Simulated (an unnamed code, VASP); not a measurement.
**WSeS: VASP beside the unnamed code**

```
S W Se
1.0
     3.18561    0.00000    0.00000
    -1.59281    2.75882    0.00000
     0.00000    0.00000   30.20000
S W Se
1 1 1
Cartesian
  1.5928 0.9196 6.9926
  0.0000 1.8392 8.5196
  1.5928 0.9196 10.2178
```

Alike in both runs: functional LDA; k mesh 12 × 12 × 1; occupations gaussian, width 0.03 eV; no spin polarisation.

The unnamed code relaxed the structure, and its values are those at the end. VASP's run is a single point on that final structure, the one shown.

|  | VASP | unnamed code |
| --- | --- | --- |
| version | VASP 6.6.1 | unnamed code |
| potentials or method | VASP PAW LDA potentials, release 64 (S, W_sv, Se), cutoff 400 eV | scalar-relativistic, plane waves, PAW |
| valence electrons in the cell | 26 | 36 |

```tsv
	VASP	unnamed code	unnamed code less VASP
gap on the k mesh at the Fermi level (eV)	1.84	1.83	-0.005
least direct gap on the mesh (eV)	1.89	1.88	-0.006
rms of the force components (eV/Å)	0.044	0.001	-0.0433
```

LDA's correlation is that of Perdew and Zunger in VASP and of Perdew and Wang (1992) in the unnamed code. VASP's potentials hold 26 valence electrons a cell and the unnamed code's 36, so a difference there can come from the potentials and not from the codes. The unnamed code's warnings: slab cell height set, structure snapped to symmetry, xc potential rough in thin density.

Spin-orbit coupling is off throughout.

Time and hardware:

|  | VASP | unnamed code |
| --- | --- | --- |
| wall time | not given | 9.3 s |
| run on | 1 core | 4 threads |
| processor | Intel Xeon Platinum 8488C (Sapphire Rapids) | AMD EPYC 9R45 (Zen 5) |
| launch command | `mpirun -np 1 vasp_std > vasp.out` | `dft run input.yaml --threads 4 --pin off --max-ram 11264MiB --backend cpu --events-out ev --progress --plain --runs-dir out` |

Each run was timed once on a host shared with other jobs, which can slow it. The unnamed code's time covers its whole relaxation, of 6 steps. The unnamed code was a development build. These times show the scale of the cost.
